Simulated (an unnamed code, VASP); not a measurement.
**Two plane-wave programs on Ni**

File INCAR:

```
SYSTEM = Ni
PREC = Accurate
ENCUT = 520
EDIFF = 1E-6
ISMEAR = -1
SIGMA = 0.05
LREAL = .FALSE.
LASPH = .TRUE.
NELM = 150
ALGO = Normal
ISIF = 2
LWAVE = .FALSE.
LCHARG = .FALSE.
ISPIN = 2
MAGMOM = 1 1 1 1 1
LORBIT = 11
LMAXMIX = 4
LDIPOL = .TRUE.
IDIPOL = 3
DIPOL = 0.5 0.5 0.500
GGA = PS
NBANDS = 37
```

File KPOINTS:

```
regular mesh
0
G
  15 11 1
  0 0 0
```

File POSCAR:

```
Ni
1.0
    2.4483042247      0.0000000000      0.0000000000
    0.0000000000      3.4624250394      0.0000000000
    0.0000000000      0.0000000000     20.8966000000
Ni
5
Direct
    0.0000000000      0.0000000000      0.3828371973
    0.5000000000      0.5000000000      0.4414185985
    0.0000000000      0.0000000000      0.5000000000
    0.5000000000      0.5000000000      0.5585814015
    0.0000000000      0.0000000000      0.6171628027
```

Input for the unnamed code:

```yaml
crystal:
  lattice:
    - [2.4483042247, 0.0, 0.0]
    - [0.0, 3.4624250394, 0.0]
    - [0.0, 0.0, 20.8966]
  atoms:
    - { symbol: Ni, position: [0.0, 0.0, 0.3828371973], spin: 1.0 }
    - { symbol: Ni, position: [0.5, 0.5, 0.4414185985], spin: 1.0 }
    - { symbol: Ni, position: [0.0, 0.0, 0.5], spin: 1.0 }
    - { symbol: Ni, position: [0.5, 0.5, 0.5585814015], spin: 1.0 }
    - { symbol: Ni, position: [0.0, 0.0, 0.6171628027], spin: 1.0 }
magnetization:
  spin_polarized: true
kpoints:
  mp_grid: { grid: [15, 11, 1] }
scf:
  occupations: { method: fermi_dirac, width: 0.05 }
hamiltonian:
  xc: pbesol
  pseudopotentials: { kind: paw }
output:
  forces: true
  stress: true
  eigenvalues: true
  populations: true
efield:
  axis: 3
  amplitude: 0
  dipole_correction: true
```

Alike in both runs: task single point; functional PBEsol; k mesh 15 × 11 × 1; occupations fermi-dirac, width 0.05 eV; collinear spin.

|  | VASP | unnamed code |
| --- | --- | --- |
| version | VASP 6.6.1 | unnamed code |
| potentials or method | VASP PAW PBE potentials, release 64 (Ni) | PAW with the unnamed code's default frozen-core files, scalar-relativistic |
| plane-wave cutoff (eV) | 520 | 420 |
| valence electrons in the cell | 50 | 90 |

|  | VASP | unnamed code | unnamed code less VASP |
| --- | --- | --- | --- |
| rms of the force components (eV/Å) | 0.354 | 0.360 | +0.0060 |
| net moment per atom (μB) | 0.70 | 0.71 | +0.011 |
| size of the moment on the site where the two differ most (μB) | 0.69 | 0.74 | +0.042 |

VASP's potentials were made for PBE, not for PBEsol. Site moments also hang on the region over which each program counts them. Atom by atom the forces differ by 0.006 eV/Å (rms over components). The functional is the same, so the differences come from potentials, cutoffs and numerics. VASP's potentials hold 50 valence electrons a cell and the unnamed code's 90, so a difference there can come from the potentials and not from the codes.

Time and hardware:

- unnamed code: 60 s of wall time on 3 threads of an Intel Xeon Platinum 8488C (Sapphire Rapids), started by `dft run input.yaml --threads 3 --pin off --max-ram 9216MiB --backend cpu --events-out ev --progress --plain --runs-dir out`.

Each time is that of a single run on a shared host, so it is rough. A run may also have computed things that aren't shown. The unnamed code was a development build. These times show the scale of the cost.
